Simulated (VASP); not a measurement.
Runs of VASP 6.6.1 on Co. The structure is that of space group P6_3/mmc (No. 194), or close to it. The cells are those of the table. 

```csv
task,level,cell,cutoff (eV),gap on the mesh (eV),pressure (GPa),moment (μB)
relaxation of cell and atoms,PBE+D3(BJ),"relaxed from a = 2.507, b = 2.507, c = 4.070 Å, angles 90.0, 90.0, 120.0°, 2 atoms",600,none,0.1,3.18
single point,PBE+D3(BJ),"a = 2.470, b = 2.470, c = 3.996 Å, angles 90.0, 90.0, 120.0°, 2 atoms",600,none,(b),(a)
single point,r2SCAN,"a = 2.469, b = 2.469, c = 4.021 Å, angles 90.0, 90.0, 120.0°, 2 atoms",660,none,-0.2,3.43
single point,r2SCAN+D4,"a = 2.462, b = 2.462, c = 4.009 Å, angles 90.0, 90.0, 120.0°, 2 atoms",660,none,-0.2,3.42
```

Alike in all rows: potentials or basis VASP PAW PBE potentials, release 64 (Co); spin collinear, ferromagnetic start; k mesh 15 × 15 × 8; smearing fermi-dirac 0.1 eV.

Task: Fill in the values left out.

Result: (a) 3.19; (b) -1.0.

Caveats: the PAW data sets were made with another functional, which shifts forces and pressure a little (at least some runs).

A gap of «none» marks levels without a gap at the run's occupations.

Wall-clock times with 2 atoms in the input: PBE+D3(BJ) single point, 2.4 min; PBE+D3(BJ) cell relaxation, 11 min; r2SCAN single point, 17 min; r2SCAN+D4 single point, 18 min. They ran on one MPI rank of virtual AMD Turin. The times give a sense of scale, and aren't a controlled comparison. The hosts were shared with other jobs, which can slow a run.
